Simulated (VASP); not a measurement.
# KOs3 (P6_3/mmc) in VASP: further runs, part 2 of 2

VASP 6.6.1.

## Step 3: Single point, PBE

This run uses another cell than the first one, of 26.87 Å³/atom.

File INCAR:

```
SYSTEM = KOs3
ALGO     = Normal         ! electronic algorithm
EDIFF    = 1E-6           ! SCF threshold, eV
ENCUT    = 520            ! plane-wave cutoff, eV
GGA      = PE             ! functional
ISIF     = 2              ! what is computed and relaxed
ISMEAR   = 0              ! smearing method
LASPH    = .TRUE.         ! aspherical terms in the spheres
LCHARG   = .TRUE.         ! write CHGCAR
LELF     = .TRUE.         ! ELF
LREAL    = .FALSE.        ! projectors in reciprocal space
LVHAR    = .TRUE.       
LWAVE    = .FALSE.        ! write WAVECAR
NBANDS   = 43             ! bands
NELM     = 100            ! most SCF steps
PREC     = Accurate       ! precision mode
SIGMA    = 0.1            ! smearing width, eV
```

File KPOINTS:

```
k-points
0
G
  3 3 4
  0 0 0
```

File POSCAR:

```
KOs3
1.0
    7.5661483873      0.0000000000      0.0000000000
   -3.7830741937      6.5524767122      0.0000000000
    0.0000000000      0.0000000000      4.3352472464
K Os
2 6
Direct
    0.3333333333      0.6666666667      0.2500000000
    0.6666666667      0.3333333333      0.7500000000
    0.8898327068      0.7796654137      0.2500000000
    0.1101672932      0.8898327068      0.7500000000
    0.2203345863      0.1101672932      0.2500000000
    0.1101672932      0.2203345863      0.7500000000
    0.8898327068      0.1101672932      0.2500000000
    0.7796654137      0.8898327068      0.7500000000
```

Potentials or basis: VASP PAW PBE potentials, release 64 (K_sv, Os).

Command:

```console
> cat potpaw_PBE.64/K_sv/POTCAR potpaw_PBE.64/Os/POTCAR > POTCAR
> mpirun -np 1 vasp_std > vasp.out
```

OUTCAR:

```text
SYSTEM = KOs3
   EDIFF = 1E-6
   ENCUT = 520
   GGA = PE
   ISIF = 2
   ISMEAR = 0
   LASPH = .TRUE.
   LREAL = .FALSE.
   NELM = 100
   PREC = Accurate

 ion  position               nearest neighbor table
   1  0.333  0.667  0.250-
   2  0.667  0.333  0.750-
   3  0.890  0.780  0.250-   5 2.50   7 2.50   8 2.60   8 2.60   4 2.60   4 2.60
   4  0.110  0.890  0.750-   8 2.50   6 2.50   3 2.60   3 2.60   5 2.60   5 2.60
   5  0.220  0.110  0.250-   3 2.50   7 2.50   6 2.60   6 2.60   4 2.60   4 2.60
   6  0.110  0.220  0.750-   8 2.50   4 2.50   5 2.60   5 2.60   7 2.60   7 2.60
   7  0.890  0.110  0.250-   5 2.50   3 2.50   6 2.60   6 2.60   8 2.60   8 2.60
   8  0.780  0.890  0.750-   6 2.50   4 2.50   3 2.60   3 2.60   7 2.60   7 2.60

  LATTYP: Found a hexagonal cell.
 ALAT       =     7.5661483873
 C/A-ratio  =     0.5729794110

  Lattice vectors:

 A1 = (   7.5661483873,   0.0000000000,   0.0000000000)
 A2 = (  -3.7830741937,   6.5524767122,   0.0000000000)
 A3 = (   0.0000000000,   0.0000000000,   4.3352472464)

Analysis of symmetry for initial positions (statically):
=====================================================================
[... 179 lines left out ...]
      1     -27.2385      2.00000
      2     -27.2359      2.00000
      3     -10.7709      2.00000
      4     -10.7709      2.00000
      5     -10.7553      2.00000
      6     -10.7436      2.00000
[... 403 lines left out ...]
     42       4.2159      0.00000
     43       4.6322      0.00000

------------------------ aborting loop because EDIFF is reached ----------------------------------------

  FORCE on cell =-STRESS in cart. coord.  units (eV):
  Direction    XX          YY          ZZ          XY          YZ          ZX
  --------------------------------------------------------------------------------------
  -------------------------------------------------------------------------------------
  Total        0.1983760      0.1983760      0.1146256     -0.0000000      0.0000000     -0.0000000
  in kB        1.4787868      1.4787868      0.8544724     -0.0000000      0.0000000     -0.0000000
  external PRESSURE =       1.2706820 kB  Pullay stress =       0.0000000 kB

 VOLUME and BASIS-vectors are now :
 -----------------------------------------------------------------------------
  energy-cutoff  :      520.00
  volume of cell :      214.93
      direct lattice vectors                 reciprocal lattice vectors
     7.566148387  0.000000000  0.000000000     0.132167643  0.076307024  0.000000000
    -3.783074194  6.552476712  0.000000000     0.000000000  0.152614049  0.000000000
     0.000000000  0.000000000  4.335247246     0.000000000  0.000000000  0.230667351

 POSITION                                       TOTAL-FORCE (eV/Angst)
 -----------------------------------------------------------------------------------
     -0.00000      4.36832      1.08381         0.000000     -0.000000     -0.000000
      3.78307      2.18416      3.25144         0.000000     -0.000000     -0.000000
      3.78307      5.10874      1.08381         0.000000     -0.033264     -0.000000
     -2.53276      5.83061      3.25144         0.028807     -0.016632     -0.000000
      1.25031      0.72187      1.08381         0.028807      0.016632      0.000000
      0.00000      1.44374      3.25144        -0.000000      0.033264     -0.000000
      6.31584      0.72187      1.08381        -0.028807      0.016632     -0.000000
      2.53276      5.83061      3.25144        -0.028807     -0.016632      0.000000
 -----------------------------------------------------------------------------------
    total drift:                                0.000000     -0.000000      0.000000

  FREE ENERGIE OF THE ION-ELECTRON SYSTEM (eV)
  ---------------------------------------------------
  free  energy   TOTEN  =       -57.5627030652 eV

  energy  without entropy=      -57.5171090305  energy(sigma->0) =      -57.53990605
```

OSZICAR:

```text
N       E                     dE             d eps       ncg     rms          rms(c)
DAV:   1     0.460538591561E+03    0.46054E+03   -0.29344E+04   774   0.138E+03
DAV:   2    -0.261088412984E+01   -0.46315E+03   -0.43595E+03   810   0.439E+02
DAV:   3    -0.573328786072E+02   -0.54722E+02   -0.51419E+02  1228   0.107E+02
DAV:   4    -0.607359914349E+02   -0.34031E+01   -0.32172E+01  1084   0.241E+01
DAV:   5    -0.609544392332E+02   -0.21845E+00   -0.21578E+00  1353   0.528E+00    0.327E+01
DAV:   6    -0.581601401368E+02    0.27943E+01   -0.54570E+00  1006   0.938E+00    0.151E+01
DAV:   7    -0.575866844611E+02    0.57346E+00   -0.22887E+00   931   0.543E+00    0.219E+00
DAV:   8    -0.575716497950E+02    0.15035E-01   -0.13143E-01  1137   0.131E+00    0.811E-01
DAV:   9    -0.575627559571E+02    0.88938E-02   -0.36736E-02  1017   0.781E-01    0.279E-01
DAV:  10    -0.575626221362E+02    0.13382E-03   -0.31377E-03  1076   0.219E-01    0.448E-02
DAV:  11    -0.575626909237E+02   -0.68788E-04   -0.19589E-04  1105   0.646E-02    0.311E-02
DAV:  12    -0.575626994994E+02   -0.85757E-05   -0.26164E-05   972   0.187E-02    0.857E-03
DAV:  13    -0.575627025668E+02   -0.30674E-05   -0.52053E-06   894   0.993E-03    0.245E-03
DAV:  14    -0.575627030652E+02   -0.49845E-06   -0.81601E-07   548   0.406E-03
   1 F= -.57562703E+02 E0= -.57539906E+02  d E =-.455940E-01
```

It took 52 s on 1 thread of Intel Xeon 6975P-C (Granite Rapids), shared host; peak memory 0.34 GiB.

Results:

```yaml
Free_energy: -57.5627 eV
Pressure: 0.1 GPa
Largest_force: 0.033 eV/Å
Band_gap_on_the_k_mesh: zero (bands 33 and 34 overlap by 0.38 eV)
```

Forces on the atoms (eV/Å):
```
K    0.000  0.000  0.000
K    0.000  0.000  0.000
Os   0.000 -0.033  0.000
Os   0.029 -0.017  0.000
Os   0.029  0.017  0.000
Os   0.000  0.033  0.000
Os  -0.029  0.017  0.000
Os  -0.029 -0.017  0.000
```

Caveat: the k points lie up to 0.36 Å⁻¹ apart; spin-orbit coupling is left out, which moves the levels of the heavy elements.

## Step 4: Relaxation of cell and atoms, PBE

File INCAR:

```
SYSTEM = KOs3
PREC = Accurate
ENCUT = 600
EDIFF = 1E-6
ISMEAR = 0
SIGMA = 0.1
LREAL = .False.
LASPH = .True.
NELM = 80
ALGO = Fast
ISIF = 3
LWAVE = .False.
LCHARG = .False.
GGA = PE
IBRION = 2
NSW = 90
EDIFFG = -0.04
```

File KPOINTS:

```
Automatic mesh
0
Gamma
  3 3 4
  0 0 0
```

File POSCAR:

```
KOs3
1.0
    6.0686906056      0.0000000000      0.0000000000
   -3.0343453028      5.2556402322      0.0000000000
    0.0000000000      0.0000000000      4.8710605633
K Os
2 6
Direct
    0.3333333333      0.6666666667      0.2500000000
    0.6666666667      0.3333333333      0.7500000000
    0.8330000000      0.6660000000      0.2500000000
    0.1670000000      0.8330000000      0.7500000000
    0.3340000000      0.1670000000      0.2500000000
    0.1670000000      0.3340000000      0.7500000000
    0.8330000000      0.1670000000      0.2500000000
    0.6660000000      0.8330000000      0.7500000000
```

Command:

```console
> cat potpaw_PBE.64/K_sv/POTCAR potpaw_PBE.64/Os/POTCAR > POTCAR
> mpirun -np 1 vasp_std > vasp.out
```

It took 36 min on 1 thread of Intel Xeon 6975P-C (Granite Rapids), shared host; peak memory 0.36 GiB.

It converged, with:

```
Free energy                           : -57.5451 eV
Relaxed volume                        : 26.95 Å³/atom
Relaxed cell                          : a = 7.576 Å, b = 7.576 Å, c = 4.337 Å, α = 90.00°, β = 90.00°, γ = 120.00°
Space group after relaxing (to 0.1 Å) : P6_3/mmc (No. 194)
Energy gained by relaxing             : 697.8 meV/atom
Ionic steps                           : 36
Pressure after relaxing               : 0.0 GPa
Largest force after relaxing          : 0.028 eV/Å
Band gap on the k mesh                : zero (bands 33 and 34 overlap by 0.37 eV)
```

Forces in eV/Å, atoms in the order of the input:
```
K    0.000  0.000  0.000
K    0.000  0.000  0.000
Os   0.000 -0.028  0.000
Os   0.024 -0.014  0.000
Os   0.024  0.014  0.000
Os   0.000  0.028  0.000
Os  -0.024  0.014  0.000
Os  -0.024 -0.014  0.000
```

Stress tensor (GPa, compression positive):
```
 0.07  0.00  0.00
 0.00  0.07  0.00
 0.00  0.00 -0.02
```

The path:
```csv
step,energy change (eV),largest force (eV/Å),pressure (GPa),volume (Å³)
1,0.0000,0.8087,-17.89,155.36
2,1.4741,0.6887,50.92,111.50
3,-1.4670,0.6631,-0.34,134.46
4,-1.4701,0.6474,0.54,133.78
5,-1.4702,0.6373,1.08,133.37
6,-1.6519,0.6001,1.92,133.36
7,-1.9637,0.5638,7.92,133.00
8,-0.3364,2.1396,41.11,130.79
9,-2.0220,0.4865,10.59,132.86
10,-2.0215,0.2395,15.63,132.51
11,-2.0489,0.2381,15.71,132.81
12,-2.1259,0.2156,16.01,133.74
13,-2.2439,0.0763,16.97,135.56
14,-2.2871,0.3462,20.40,139.13
15,-2.5923,0.1158,17.27,142.69
16,-3.3207,0.6498,9.83,153.69
17,-4.2942,1.6108,0.29,177.12
18,-4.8004,2.0938,-6.94,229.90
19,-4.8292,1.8096,-4.36,205.52
20,-5.1248,1.3591,-2.53,212.03
21,-5.3533,0.4857,0.33,220.83
22,-5.3672,0.0391,1.69,224.55
23,-5.3692,0.1231,1.28,223.46
24,-5.4549,0.0107,0.60,227.88
25,-5.4855,0.2354,-0.01,233.34
26,-5.4862,0.2030,0.03,232.68
27,-5.5005,0.0352,-0.49,231.96
28,-5.5118,0.4417,-2.00,229.76
29,-5.5132,0.3218,-1.61,230.33
30,-5.5202,0.3042,-1.55,229.55
31,-5.5389,0.2511,-1.29,227.20
32,-5.5666,0.1320,-0.75,222.53
33,-5.5789,0.1682,0.61,213.28
34,-5.5817,0.0700,0.15,216.13
35,-5.5818,0.0790,0.20,215.85
36,-5.5822,0.0282,0.04,215.57
```

Final structure:
```cif
data_structure
_symmetry_space_group_name_H-M 'P 1'
_symmetry_Int_Tables_number 1
_cell_length_a 7.5761
_cell_length_b 7.5761
_cell_length_c 4.3367
_cell_angle_alpha 90.000
_cell_angle_beta 90.000
_cell_angle_gamma 120.000
_cell_volume 215.57
loop_
_atom_site_label
_atom_site_type_symbol
_atom_site_fract_x
_atom_site_fract_y
_atom_site_fract_z
_atom_site_occupancy
K1 K 0.33333 0.66667 0.25000 1
K2 K 0.66667 0.33333 0.75000 1
Os1 Os 0.88998 0.77996 0.25000 1
Os2 Os 0.11002 0.88998 0.75000 1
Os3 Os 0.22004 0.11002 0.25000 1
Os4 Os 0.11002 0.22004 0.75000 1
Os5 Os 0.88998 0.11002 0.25000 1
Os6 Os 0.77996 0.88998 0.75000 1
```

Levels at points of the mesh, in eV from the Fermi level:
```csv
k point,band 30,band 31,band 32,band 33,band 34,band 35,band 36,band 37
"(0.00, 0.00, 0.00)",-0.69,-0.19,-0.19,-0.12,0.22,0.22,0.28,0.29
"(0.00, 0.00, 0.50)",-0.30,0.07,0.07,0.07,0.07,0.87,1.03,1.03
```

Caveat: the k points lie up to 0.36 Å⁻¹ apart in the final cell; the volume moved by over 15 % at a fixed basis, so the end points are rough; spin-orbit coupling is left out, which moves the levels of the heavy elements.

## Step 5: Summary

```csv
task,cell,cutoff (eV),gap on the mesh (eV),pressure (GPa),largest force (eV/Å)
single point,"a = 6.069, b = 6.069, c = 4.871 Å, angles 90.0, 90.0, 120.0°, 8 atoms, atomic positions A",520,none,-18.0,0.81
single point,"a = 7.566, b = 7.566, c = 4.335 Å, angles 90.0, 90.0, 120.0°, 8 atoms, atomic positions B",520,none,0.1,0.03
relaxation of cell and atoms,"relaxed from a = 6.069, b = 6.069, c = 4.871 Å, angles 90.0, 90.0, 120.0°, 8 atoms, atomic positions A",600,none,0.0,0.03
```

Alike in all rows: level PBE; potentials or basis VASP PAW PBE potentials, release 64 (K_sv, Os); no spin polarisation; k mesh 3 × 3 × 4; smearing gaussian 0.1 eV.

Caveats: all runs use coarse meshes; spin-orbit coupling is left out, which moves the levels of the heavy elements; the volume moved by over 15 % at a fixed basis, so the end points are rough (at least some runs).

Absolute energies hang on the potentials; compare differences alone.
